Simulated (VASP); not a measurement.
# LiBr (Fm-3m) in VASP: a series of runs

LiBr is run at these levels: LDA, r2SCAN, PBE; tasks: single point.

Everything below comes from runs of VASP 6.6.1. Logs are shortened: lines on timing, memory, paths and dates and some standing lists are left out, and cuts for length are marked.

### Step 1. The cell of the first run

It takes space group Fm-3m (No. 225, cubic). Conventional cell: a = 5.479 Å, b = 5.479 Å, c = 5.479 Å, α = 90.00°, β = 90.00°, γ = 90.00°. Within 3.6 Å of Li (site symmetry m-3m) lie 6 Br at 2.74 Å. Br (site symmetry m-3m) has 6 Li at 2.74 Å within 3.6 Å.

### Step 2. Single point, LDA

INCAR reads:

```
SYSTEM = LiBr
PREC = Accurate
ENCUT = 750
EDIFF = 1E-6
ISMEAR = 0
SIGMA = 0.01
LREAL = .False.
LASPH = .True.
NELM = 120
ALGO = Normal
ISIF = 2
LWAVE = .False.
LCHARG = .False.
GGA = CA
NBANDS = 12
GGA_COMPAT = .False.
```

KPOINTS reads:

```
Automatic mesh
0
Gamma
  4 4 4
  0 0 0
```

POSCAR reads:

```
LiBr
1.0
    0.0000000000      2.7395485832      2.7395485832
    2.7395485832      0.0000000000      2.7395485832
    2.7395485832      2.7395485832      0.0000000000
Li Br
1 1
Direct
    0.0000000000      0.0000000000      0.0000000000
    0.5000000000      0.5000000000      0.5000000000
```

Potentials or basis: VASP PAW LDA potentials, release 64 (Li_sv, Br).

Run with:

```
cat potpaw_LDA.64/Li_sv/POTCAR potpaw_LDA.64/Br/POTCAR > POTCAR
mpirun -np 1 vasp_std > vasp.out
```

OUTCAR:

```text
SYSTEM = LiBr
   PREC = Accurate
   ENCUT = 750
   EDIFF = 1E-6
   ISMEAR = 0
   LREAL = .False.
   LASPH = .True.
   NELM = 120
   ISIF = 2
   GGA = CA

 ion  position               nearest neighbor table
   1  0.000  0.000  0.000-
   2  0.500  0.500  0.500-

  LATTYP: Found a face centered cubic cell.
 ALAT       =     5.4790971664

  Lattice vectors:

 A1 = (   0.0000000000,   2.7395485832,   2.7395485832)
 A2 = (   2.7395485832,   0.0000000000,   2.7395485832)
 A3 = (   2.7395485832,   2.7395485832,   0.0000000000)

Analysis of symmetry for initial positions (statically):
=====================================================================
 Subroutine PRICEL returns:
 Original cell was already a primitive cell.

 Routine SETGRP: Setting up the symmetry group for a
 face centered cubic supercell.

 Subroutine GETGRP returns: Found 48 space group operations
 (whereof 48 operations were pure point group operations)
 out of a pool of 48 trial point group operations.

The static configuration has the point symmetry O_h .

Analysis of symmetry for dynamics (positions and initial velocities):
=====================================================================
 Subroutine PRICEL returns:
 Original cell was already a primitive cell.

 Routine SETGRP: Setting up the symmetry group for a
 face centered cubic supercell.

 Subroutine GETGRP returns: Found 48 space group operations
 (whereof 48 operations were pure point group operations)
 out of a pool of 48 trial point group operations.

The dynamic configuration has the point symmetry O_h .

 Subroutine INISYM returns: Found 48 space group operations
 (whereof 48 operations are pure point group operations),
 and found     1 'primitive' translations

----------------------------------------------------------------------------------------

                                     Primitive cell

  volume of cell :      41.1213

  direct lattice vectors                    reciprocal lattice vectors
     0.000000000  2.739548583  2.739548583    -0.182511821  0.182511821  0.182511821
     2.739548583  0.000000000  2.739548583     0.182511821 -0.182511821  0.182511821
     2.739548583  2.739548583  0.000000000     0.182511821  0.182511821 -0.182511821

  length of vectors
     3.874306761  3.874306761  3.874306761     0.316119747  0.316119747  0.316119747

  position of ions in fractional coordinates (direct lattice)
     0.000000000  0.000000000  0.000000000
     0.500000000  0.500000000  0.500000000

  ion indices of the primitive-cell ions
[... 68 lines left out ...]
   PSTRESS=    0.0 pullay stress
   NELECT =      10.0000    total number of electrons
   NUPDOWN=      -1.0000    fix difference up-down
   EMIN   =  10.00;   EMAX   =-10.00  energy-range for DOS
   EFERMI =   0.00;   METHOD = LEGACY
   ISMEAR =     0;   SIGMA  =   0.01  broadening in eV -4-tet -1-fermi 0-gaus
   EFERMI_NEDOS =   21; number of points for ismear=-14 and -15
   IALGO  =     38    algorithm
   IMIX   =      4    mixing-type and parameters
     AMIX     =   0.40;   BMIX     =  1.00
     AMIX_MAG =   1.60;   BMIX_MAG =  1.00
  volume/ion in A,a.u.               =      20.56       138.75
  Fermi-wavevector in a.u.,A,eV,Ry     =   1.021847  1.931011 14.206810  1.044171
  Thomas-Fermi vector in A             =   2.155494
   LORBIT       =      0    0 simple, 1 ext, 2 COOP (PROOUT), +10 PAW based schemes
   GGA     = CA    functional components
   LHFCALC =     F    Hartree Fock is set to
   AEXX    =    0.0000 exact exchange contribution
   IVDW    =     0    specifies the selected vdW correction
   LEPSILON=     F    determine dielectric tensor
   LRPA    =     F    only Hartree local field effects (RPA)
 non-spin polarized calculation
 Gauss-broadening in eV      SIGMA  =   0.01
  energy-cutoff  :      750.00
  volume of cell :       41.12
 maximum number of plane-waves:      1928
 NGX is ok and might be reduce to    36
   NGX = 17   NGY = 17   NGZ = 17

 number of electron      10.0000001 magnetization

 Free energy of the ion-electron system (eV)
  ---------------------------------------------------
  ext. energy  EPLUGINS =         0.00000000
  ---------------------------------------------------
  free energy    TOTEN  =        -7.32803274 eV

  energy without entropy =       -7.32803274  energy(sigma->0) =       -7.32803274

 E-fermi :   0.4911     XC(G=0):  -8.8361

 val. band max:        0.3798818457   @ k =   0.0000   0.0000   0.0000
 cond. band min:       5.0856588776   @ k =   0.0000   0.0000   0.0000
 fundamental gap:      4.7057770319
 Fermi energy:         0.4910581096

 k-point     1 :       0.0000    0.0000    0.0000
  band No.  band energies     occupation
      1     -42.9497      2.00000
      2     -13.1199      2.00000
      3       0.3799      2.00000
      4       0.3799      2.00000
      5       0.3799      2.00000
      6       5.0857      0.00000
      7      10.7354      0.00000
      8      10.7354      0.00000
      9      10.7354      0.00000
     10      12.3584      0.00000
     11      12.3584      0.00000
     12      12.3584      0.00000
[... 91 lines left out ...]
 k-point     8 :      -0.2500    0.5000    0.2500
  band No.  band energies     occupation
      1     -42.9480      2.00000
      2     -12.4336      2.00000
      3      -1.8633      2.00000
      4      -1.8633      2.00000
      5      -0.8066      2.00000
      6       8.2778      0.00000
      7       8.7092      0.00000
      8       9.6584      0.00000
      9       9.6584      0.00000
     10      14.1637      0.00000
     11      14.1637      0.00000
     12      17.7094      0.00000

------------------------ aborting loop because EDIFF is reached ----------------------------------------

  FORCE on cell =-STRESS in cart. coord.  units (eV):
  Direction    XX          YY          ZZ          XY          YZ          ZX
  --------------------------------------------------------------------------------------
  -------------------------------------------------------------------------------------
  Total       -0.6163991     -0.6163991     -0.6163991     -0.0000000     -0.0000000      0.0000000
  in kB      -24.0162702    -24.0162702    -24.0162702     -0.0000000     -0.0000000      0.0000000
  external PRESSURE =     -24.0162702 kB  Pullay stress =       0.0000000 kB

 VOLUME and BASIS-vectors are now :
 -----------------------------------------------------------------------------
  energy-cutoff  :      750.00
  volume of cell :       41.12
      direct lattice vectors                 reciprocal lattice vectors
     0.000000000  2.739548583  2.739548583    -0.182511821  0.182511821  0.182511821
     2.739548583  0.000000000  2.739548583     0.182511821 -0.182511821  0.182511821
     2.739548583  2.739548583  0.000000000     0.182511821  0.182511821 -0.182511821

 POSITION                                       TOTAL-FORCE (eV/Angst)
 -----------------------------------------------------------------------------------
      0.00000      0.00000      0.00000        -0.000000      0.000000      0.000000
      2.73955      2.73955      2.73955         0.000000     -0.000000     -0.000000
 -----------------------------------------------------------------------------------
    total drift:                                0.000000      0.000000      0.000000

  FREE ENERGIE OF THE ION-ELECTRON SYSTEM (eV)
  ---------------------------------------------------
  free  energy   TOTEN  =        -7.3280327407 eV

  energy  without entropy=       -7.3280327407  energy(sigma->0) =       -7.32803274
```

Wall time 4.4 s (1 thread of Intel Xeon Platinum 8559C (Emerald Rapids), shared host); peak memory 0.17 GiB.

What came out:

```
Free energy            : -7.3280 eV
Pressure               : -2.4 GPa
Band gap on the k mesh : 4.71 eV, direct
```

Caveat: the k points lie up to 0.50 Å⁻¹ apart. Expect the measured gap to be larger: semilocal functionals such as LDA lack the derivative discontinuity.

### Step 3. Single point, r2SCAN

POSCAR is that of step 2.

INCAR.step1 reads:

```
  PREC = Accurate
  ENCUT = 830
  ISMEAR = 0
  SIGMA = 0.01
  LREAL = False
  LASPH = True
  NELM = 120
  NBANDS = 12
  GGA = PE
  ALGO = Normal
  EDIFF = 1E-5
  LWAVE = True
  LCHARG = False
  GGA_COMPAT = False
```

INCAR.step2 reads:

```
  PREC = Accurate
  ENCUT = 830
  EDIFF = 1E-6
  ISMEAR = 0
  SIGMA = 0.01
  LREAL = False
  LASPH = True
  NELM = 120
  ALGO = Normal
  ISIF = 2
  LWAVE = False
  LCHARG = True
  METAGGA = R2SCAN
  LMIXTAU = True
  LELF = True
  LVHAR = True
  NBANDS = 12
  ISTART = 1
  GGA_COMPAT = False
```

KPOINTS reads:

```
Automatic mesh
0
Gamma
  4 4 4
```

Potentials or basis: VASP PAW PBE potentials, release 64 (Li_sv, Br).

Run with:

```
cat potpaw_PBE.64/Li_sv/POTCAR potpaw_PBE.64/Br/POTCAR > POTCAR
cp INCAR.step1 INCAR
mpirun -np 1 vasp_std > vasp.out
cp INCAR.step2 INCAR
mpirun -np 1 vasp_std > vasp.out
```

Wall time 27 s (1 thread of Intel Xeon Platinum 8559C (Emerald Rapids), shared host); peak memory 0.22 GiB.

Results (log left out):

| Item | Value |
| --- | --- |
| Free energy | -19.1423 eV |
| Pressure | -0.3 GPa |
| Band gap on the k mesh | 5.93 eV, direct |

Levels at points of the mesh, in eV from the valence-band top:
```tsv
k point	band 1	band 2	band 3	band 4	band 5	band 6	band 7	band 8	band 9	band 10
(0.00, 0.00, 0.00)	-45.73	-13.94	0.00	0.00	0.00	5.93	11.22	11.22	11.22	13.49
(0.50, 0.00, 0.00)	-45.73	-13.43	-2.94	-0.28	-0.28	6.39	8.88	8.88	13.10	15.17
(0.50, 0.50, 0.00)	-45.73	-13.23	-2.96	-1.18	-1.18	7.10	7.72	12.82	13.73	13.73
```

Caveat: the k points lie up to 0.50 Å⁻¹ apart; the PAW data sets were made with another functional, which shifts forces and pressure a little. r2SCAN opens gaps a little over a GGA but as a rule still falls short of measured ones.

(Continued in part 2 of 2.)
